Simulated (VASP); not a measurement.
# TaTeS in VASP: notebook

The runs below take TaTeS through single point, with PBE+D3(BJ).

Program: VASP 6.6.1. These are calculated values, not measurements. Logs are shortened: lines on timing, memory, paths and dates and some standing lists are left out, and cuts for length are marked.

## (1) The cell of the first run

The cell holds a slab with vacuum, 3 atoms: a = 3.486 Å, b = 3.486 Å, c = 32.000 Å, α = 90.00°, β = 90.00°, γ = 120.00°.

## (2) Single point, PBE+D3(BJ)

The input, INCAR:

```
SYSTEM = TaTeS
ALGO = Normal
DIPOL = 0.5 0.5 0.500
EDIFF = 1E-6
ENCUT = 400
GGA = PE
GGA_COMPAT = .FALSE.
IDIPOL = 3
ISIF = 2
ISMEAR = 0
IVDW = 12
LASPH = .TRUE.
LCHARG = .FALSE.
LDIPOL = .TRUE.
LREAL = .FALSE.
LWAVE = .FALSE.
NBANDS = 18
NELM = 120
NELMDL = -8
PREC = Accurate
SIGMA = 0.1
```

The input, KPOINTS:

```
k-points
0
G
  15 15 1
  0 0 0
```

The input, POSCAR:

```
TaTeS
1.0
    3.4862894916      0.0000000000      0.0000000000
   -1.7431447458      3.0192152646      0.0000000000
    0.0000000000      0.0000000000     32.0000000000
Ta S Te
1 1 1
Direct
    0.0000000000      0.0000000000      0.5055812398
    0.3333333333      0.6666666667      0.5499351409
    0.3333333333      0.6666666667      0.4444836192
```

Potentials or basis: VASP PAW PBE potentials, release 64 (Ta_pv, S, Te).

Run with:

```bash
$ cat potpaw_PBE.64/Ta_pv/POTCAR potpaw_PBE.64/S/POTCAR potpaw_PBE.64/Te/POTCAR > POTCAR
$ mpirun -np 1 vasp_std > vasp.out
```

OUTCAR:

```text
SYSTEM = TaTeS
   EDIFF = 1E-6
   ENCUT = 400
   GGA = PE
   ISIF = 2
   ISMEAR = 0
   IVDW = 12
   LASPH = .TRUE.
   LREAL = .FALSE.
   NELM = 120
   NELMDL = -8
   PREC = Accurate
 IVDW          = 12

 ion  position               nearest neighbor table
   1  0.000  0.000  0.506-   2 2.46   2 2.46   2 2.46   3 2.81   3 2.81   3 2.81
   2  0.333  0.667  0.550-   1 2.46   1 2.46   1 2.46
   3  0.333  0.667  0.444-   1 2.81   1 2.81   1 2.81

  LATTYP: Found a hexagonal cell.
 ALAT       =     3.4862894916
 C/A-ratio  =     9.1788131987

  Lattice vectors:

 A1 = (   3.4862894916,   0.0000000000,   0.0000000000)
 A2 = (  -1.7431447458,   3.0192152646,   0.0000000000)
 A3 = (   0.0000000000,   0.0000000000,  32.0000000000)

Analysis of symmetry for initial positions (statically):
=====================================================================
 Subroutine PRICEL returns:
 Original cell was already a primitive cell.

 Routine SETGRP: Setting up the symmetry group for a
 hexagonal supercell.

 Subroutine GETGRP returns: Found  6 space group operations
 (whereof  6 operations were pure point group operations)
 out of a pool of 24 trial point group operations.

The static configuration has the point symmetry C_3v.

Analysis of symmetry for dynamics (positions and initial velocities):
=====================================================================
 Subroutine PRICEL returns:
 Original cell was already a primitive cell.

 Routine SETGRP: Setting up the symmetry group for a
 hexagonal supercell.

 Subroutine GETGRP returns: Found  6 space group operations
 (whereof  6 operations were pure point group operations)
 out of a pool of 24 trial point group operations.

The dynamic configuration has the point symmetry C_3v.

 Subroutine INISYM returns: Found  6 space group operations
 (whereof  6 operations are pure point group operations),
 and found     1 'primitive' translations

----------------------------------------------------------------------------------------

                                     Primitive cell

  volume of cell :     336.8275

  direct lattice vectors                    reciprocal lattice vectors
     3.486289492  0.000000000  0.000000000     0.286837912  0.165605946  0.000000000
    -1.743144746  3.019215265  0.000000000     0.000000000  0.331211892  0.000000000
     0.000000000  0.000000000 32.000000000     0.000000000  0.000000000  0.031250000

  length of vectors
     3.486289492  3.486289492 32.000000000     0.331211892  0.331211892  0.031250000

  position of ions in fractional coordinates (direct lattice)
     0.000000000  0.000000000  0.505581240
     0.333333333  0.666666667  0.549935141
     0.333333333  0.666666667  0.444483619

  ion indices of the primitive-cell ions
   primitive index   ion index
                 1           1
                 2           2
                 3           3

----------------------------------------------------------------------------------------

 KPOINTS: k-points

Automatic generation of k-mesh.
 Grid dimensions read from file:
 generate k-points for:   15   15    1

 Generating k-lattice:

  Cartesian coordinates                     Fractional coordinates (reciprocal lattice)
     0.019122527  0.011040396  0.000000000     0.066666667  0.000000000  0.000000000
     0.000000000  0.022080793  0.000000000     0.000000000  0.066666667  0.000000000
     0.000000000  0.000000000  0.031250000     0.000000000  0.000000000  1.000000000

  Length of vectors
     0.022080793  0.022080793  0.031250000

  Shift w.r.t. Gamma in fractional coordinates (k-lattice)
     0.000000000  0.000000000  0.000000000

 Subroutine IBZKPT returns following result:
 ===========================================

 Found     27 irreducible k-points:

 Following reciprocal coordinates:
            Coordinates               Weight
  0.000000  0.000000  0.000000      1.000000
  0.066667  0.000000  0.000000      6.000000
  0.133333  0.000000  0.000000      6.000000
  0.200000 -0.000000  0.000000      6.000000
  0.266667  0.000000  0.000000      6.000000
  0.333333  0.000000  0.000000      6.000000
[... 16 lines left out ...]
  0.333333  0.200000  0.000000     12.000000
  0.400000  0.200000  0.000000      6.000000
 [... further k-points ...]
   k-points           NKPTS =     27   k-points in BZ     NKDIM =     27   number of bands    NBANDS=     18
   number of dos      NEDOS =    301   number of ions     NIONS =      3
   total plane-waves  NPLWV = 120960
   dimension x,y,z NGX =    24 NGY =   24 NGZ =  210
   dimension x,y,z NGXF=    48 NGYF=   48 NGZF=  420
   ions per type =               1   1   1
   NGX,Y,Z   is equivalent  to a cutoff of  11.44, 11.44, 10.91 a.u.
   NGXF,Y,Z  is equivalent  to a cutoff of  22.89, 22.89, 21.82 a.u.
 SYSTEM =  TaTeS
   PREC   = accura    normal or accurate (medium, high low for compatibility)
   ISTART =      0    job   : 0-new  1-cont  2-samecut
   ICHARG =      2    charge: 1-file 2-atom 10-const
   ISPIN  =      1    spin polarized calculation?
   LNONCOLLINEAR =      F non collinear calculations
   LSORBIT =      F    spin-orbit coupling
   LASPH  =      T    aspherical Exc in radial PAW
   ENCUT  =  400.0 eV  29.40 Ry    5.42 a.u.   5.69  5.69 52.18*2*pi/ulx,y,z
   NELM   =    120;   NELMIN=  2; NELMDL= -8     # of ELM steps
   EDIFF  = 0.1E-05   stopping-criterion for ELM
   LREAL  =      F    real-space projection
   EDIFFG = 0.1E-04   stopping-criterion for IOM
   NSW    =      0    number of steps for IOM
   IBRION =     -1    ionic relax: 0-MD 1-quasi-New 2-CG
   NFREE  =      0    steps in history (QN), initial steepest desc. (CG)
   ISIF   =      2    stress and relaxation
   ISYM   =      2    0-nonsym 1-usesym 2-fastsym
   POTIM  = 0.5000    time-step for ionic-motion
   TEBEG  =    0.0;   TEEND  =   0.0 temperature during run
   PSTRESS=    0.0 pullay stress
   NELECT =      23.0000    total number of electrons
   NUPDOWN=      -1.0000    fix difference up-down
   EMIN   =  10.00;   EMAX   =-10.00  energy-range for DOS
   EFERMI =   0.00;   METHOD = LEGACY
   ISMEAR =     0;   SIGMA  =   0.10  broadening in eV -4-tet -1-fermi 0-gaus
   EFERMI_NEDOS =   21; number of points for ismear=-14 and -15
   IALGO  =     38    algorithm
   IMIX   =      4    mixing-type and parameters
     AMIX     =   0.40;   BMIX     =  1.00
     AMIX_MAG =   1.60;   BMIX_MAG =  1.00
  volume/ion in A,a.u.               =     112.28       757.67
  Fermi-wavevector in a.u.,A,eV,Ry     =   0.669137  1.264485  6.091928  0.447744
  Thomas-Fermi vector in A             =   1.744261
   LORBIT       =      0    0 simple, 1 ext, 2 COOP (PROOUT), +10 PAW based schemes
   GGA     = PE    functional components
   LHFCALC =     F    Hartree Fock is set to
   AEXX    =    0.0000 exact exchange contribution
   IVDW    =    12    specifies the selected vdW correction
   LEPSILON=     F    determine dielectric tensor
   LRPA    =     F    only Hartree local field effects (RPA)
 non-spin polarized calculation
 Gauss-broadening in eV      SIGMA  =   0.10
  energy-cutoff  :      400.00
  volume of cell :      336.83
 maximum number of plane-waves:      6165
 NGX is ok and might be reduce to    24
   NGX = 11   NGY = 11   NGZ =105

 number of electron      22.9999997 magnetization

 dipolmoment           0.000000      0.000000      0.034531 electrons x Angstroem

 Free energy of the ion-electron system (eV)
  ---------------------------------------------------
  ext. energy  EPLUGINS =         0.00000000
  ---------------------------------------------------
  free energy    TOTEN  =       -21.05910714 eV

  energy without entropy =      -21.04017752  energy(sigma->0) =      -21.04964233

 E-fermi :  -2.8557     XC(G=0):  -2.4570

 val. band max:       -2.9018709677   @ k =   0.2667   0.2000   0.0000
 cond. band min:      -2.8368736672   @ k =   0.2000   0.1333   0.0000
 fundamental gap:      0.0649973005
 Fermi energy:        -2.8556651922

 k-point     1 :       0.0000    0.0000    0.0000
  band No.  band energies     occupation
      1     -37.5499      2.00000
      2     -37.4819      2.00000
      3     -37.4819      2.00000
      4     -16.6538      2.00000
      5     -14.9307      2.00000
      6      -8.4241      2.00000
[... 10 lines left out ...]
     17       1.0054      0.00000
     18       1.8027      0.00000

 k-point     2 :       0.0667    0.0000    0.0000
  band No.  band energies     occupation
      1     -37.5484      2.00000
      2     -37.4900      2.00000
      3     -37.4838      2.00000
      4     -16.6048      2.00000
      5     -14.8891      2.00000
      6      -8.3556      2.00000
[... 10 lines left out ...]
     17       1.2262      0.00000
     18       1.9575      0.00000

 k-point     3 :       0.1333    0.0000    0.0000
  band No.  band energies     occupation
      1     -37.5442      2.00000
      2     -37.5129      2.00000
      3     -37.4892      2.00000
      4     -16.4654      2.00000
      5     -14.7641      2.00000
      6      -8.1590      2.00000
[... 10 lines left out ...]
     17       1.5535      0.00000
     18       2.3116      0.00000

 k-point     4 :       0.2000   -0.0000    0.0000
  band No.  band energies     occupation
      1     -37.5482      2.00000
      2     -37.5363      2.00000
      3     -37.4971      2.00000
      4     -16.2588      2.00000
      5     -14.5555      2.00000
      6      -7.8724      2.00000
[... 10 lines left out ...]
     17       1.9305      0.00000
     18       2.7075      0.00000

 k-point     5 :       0.2667    0.0000    0.0000
  band No.  band energies     occupation
      1     -37.5858      2.00000
      2     -37.5298      2.00000
      3     -37.5061      2.00000
      4     -16.0211      2.00000
      5     -14.2673      2.00000
      6      -7.6766      2.00000
[... 10 lines left out ...]
     17       2.3615      0.00000
     18       3.1565      0.00000

 k-point     6 :       0.3333    0.0000    0.0000
  band No.  band energies     occupation
      1     -37.6221      2.00000
      2     -37.5229      2.00000
      3     -37.5148      2.00000
      4     -15.7956      2.00000
      5     -13.9205      2.00000
      6      -7.9641      2.00000
[... 10 lines left out ...]
     17       2.5690      0.00000
     18       3.1294      0.00000

 k-point     7 :       0.4000    0.0000    0.0000
  band No.  band energies     occupation
      1     -37.6504      2.00000
      2     -37.5215      2.00000
      3     -37.5174      2.00000
      4     -15.6218      2.00000
      5     -13.5745      2.00000
      6      -8.3654      2.00000
[... 10 lines left out ...]
     17       2.0191      0.00000
     18       3.3636      0.00000

 k-point     8 :       0.4667    0.0000    0.0000
  band No.  band energies     occupation
      1     -37.6658      2.00000
      2     -37.5252      2.00000
      3     -37.5143      2.00000
      4     -15.5278      2.00000
      5     -13.3424      2.00000
      6      -8.6504      2.00000
[... 10 lines left out ...]
     17       1.7912      0.00000
     18       3.6816      0.00000
[... 229 lines left out ...]
     17       2.5857      0.00000
     18       3.7985      0.00000

 k-point    20 :       0.4000    0.1333    0.0000
  band No.  band energies     occupation
      1     -37.6565      2.00000
      2     -37.5441      2.00000
      3     -37.5129      2.00000
      4     -15.4852      2.00000
      5     -13.2489      2.00000
      6      -8.4316      2.00000
[... 10 lines left out ...]
     17       2.4188      0.00000
     18       4.1811      0.00000

 k-point    21 :       0.2000    0.2000    0.0000
  band No.  band energies     occupation
      1     -37.6145      2.00000
      2     -37.5336      2.00000
      3     -37.5211      2.00000
      4     -15.7434      2.00000
      5     -13.8340      2.00000
      6      -7.7062      2.00000
[... 10 lines left out ...]
     17       3.2096      0.00000
     18       3.4875      0.00000

 k-point    22 :       0.2667    0.2000    0.0000
  band No.  band energies     occupation
      1     -37.6320      2.00000
      2     -37.5493      2.00000
      3     -37.5160      2.00000
      4     -15.5813      2.00000
      5     -13.5033      2.00000
      6      -7.9379      2.00000
[... 10 lines left out ...]
     17       2.9094      0.00000
     18       3.8443      0.00000

 k-point    23 :       0.3333    0.2000    0.0000
  band No.  band energies     occupation
      1     -37.6430      2.00000
      2     -37.5608      2.00000
      3     -37.5124      2.00000
      4     -15.4727      2.00000
      5     -13.2319      2.00000
      6      -8.1238      2.00000
[... 10 lines left out ...]
     17       2.5890      0.00000
     18       4.2872      0.00000

 k-point    24 :       0.4000    0.2000    0.0000
  band No.  band energies     occupation
      1     -37.6467      2.00000
      2     -37.5650      2.00000
      3     -37.5112      2.00000
      4     -15.4345      2.00000
      5     -13.1236      2.00000
      6      -8.2040      2.00000
[... 10 lines left out ...]
     17       2.5358      0.00000
     18       4.2188      0.00000

 [... further k-points ...]

------------------------ aborting loop because EDIFF is reached ----------------------------------------

 vacuum level on the upper side and lower side of the slab       (xc-potential included)         0.284        -0.298

 Edisp (eV)   -0.98100

 E8    (eV) :    -0.4738

  FORCE on cell =-STRESS in cart. coord.  units (eV):
  Direction    XX          YY          ZZ          XY          YZ          ZX
  --------------------------------------------------------------------------------------
  -------------------------------------------------------------------------------------
  Total       0.01191     0.01191     0.06475     0.00000     0.00000     0.00000
  in kB       0.05665     0.05665     0.30797     0.00000     0.00000     0.00000
  external pressure =        0.14 kB  Pullay stress =        0.00 kB

 VOLUME and BASIS-vectors are now :
 -----------------------------------------------------------------------------
  energy-cutoff  :      400.00
  volume of cell :      336.83
      direct lattice vectors                 reciprocal lattice vectors
     3.486289492  0.000000000  0.000000000     0.286837912  0.165605946  0.000000000
    -1.743144746  3.019215265  0.000000000     0.000000000  0.331211892  0.000000000
     0.000000000  0.000000000 32.000000000     0.000000000  0.000000000  0.031250000

 POSITION                                       TOTAL-FORCE (eV/Angst)
 -----------------------------------------------------------------------------------
      0.00000      0.00000     16.17860         0.000000      0.000000     -0.067501
     -0.00000      2.01281     17.59792         0.000000      0.000000      0.064841
     -0.00000      2.01281     14.22348        -0.000000     -0.000000      0.002660
 -----------------------------------------------------------------------------------
    total drift:                                0.000000     -0.000000     -0.000295

  FREE ENERGIE OF THE ION-ELECTRON SYSTEM (eV)
  ---------------------------------------------------
  free  energy   TOTEN  =       -22.0401105876 eV

  energy  without entropy=      -22.0211809704  energy(sigma->0) =      -22.03064578

 vacuum level on the upper side and lower side of the slab         2.525         1.931
```

Wall time 3.6 min (1 thread of Intel Xeon 8259CL, shared host); peak memory 0.41 GiB.

Results:

```yaml
Free_energy: -22.0401 eV
Largest_force: 0.068 eV/Å
Band_gap_on_the_k_mesh: zero (an odd number of electrons rules out a gap without spin polarisation)
Dispersion_energy_per_atom: -0.327 eV
```

Forces on the atoms (eV/Å):
```
Ta   0.000  0.000 -0.068
S    0.000  0.000  0.065
Te   0.000  0.000  0.003
```

Levels at points of the mesh, in eV from the Fermi level:
| k point | band 7 | band 8 | band 9 | band 10 | band 11 | band 12 | band 13 | band 14 | band 15 | band 16 |
| --- | --- | --- | --- | --- | --- | --- | --- | --- | --- | --- |
| (0.00, 0.00, 0.00) | -2.93 | -2.93 | -2.20 | -0.36 | -0.36 | 0.91 | 3.08 | 3.08 | 3.56 | 3.56 |

Caveat: spin-orbit coupling is left out, which moves the levels of the heavy elements; an odd number of electrons without spin polarisation forces a metal; a magnetic or distorted state may lie lower.

(Continued in part 2 of 2.)

The gap in the log of VASP goes by the Fermi energy; the results here count the filled bands.